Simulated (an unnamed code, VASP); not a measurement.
**Two plane-wave programs on Ge**

```
CELL_PARAMETERS angstrom
4.02200 0.00000 0.00000
-2.01100 3.48315 0.00000
0.00000 0.00000 28.00000
ATOMIC_POSITIONS crystal
Ge 0.33333 0.66667 0.51020
Ge 0.66667 0.33333 0.48980
```

Alike in both runs: task single point; functional LDA; k mesh 12 × 12 × 1; occupations gaussian, width 0.1 eV; no spin polarisation.

|  | VASP | unnamed code |
| --- | --- | --- |
| version | VASP 6.6.1 | unnamed code |
| potentials or method | VASP PAW LDA potentials, release 64 (Ge_d), cutoff 520 eV | scalar-relativistic, plane waves, PAW |
| valence electrons in the cell | 28 | 28 |

```csv
,VASP,unnamed code,unnamed code less VASP
gap on the k mesh at the Fermi level (eV),none,none,-
rms of the force components (eV/Å),0.078,0.072,-0.0058
"work function, face that differs most (eV)",4.71,4.70,-0.006
```

LDA's correlation is that of Perdew and Zunger in VASP and of Perdew and Wang (1992) in the unnamed code. Atom by atom the forces differ by 0.006 eV/Å (rms over components). A gap of «none» marks a metal or a gap that the smearing closes.

Cost of the runs:

- unnamed code: 6 s of wall time on 1 thread of an Arm Neoverse V2, started by `dft run input.yaml --threads 1 --pin off --max-ram 3072MiB --backend cpu --events-out ev --progress --plain --runs-dir out`.

Each time is that of a single run on a host shared with other jobs, which can slow it. A run may also have computed things that aren't shown. The unnamed code was a development build. These times show the scale of the cost.
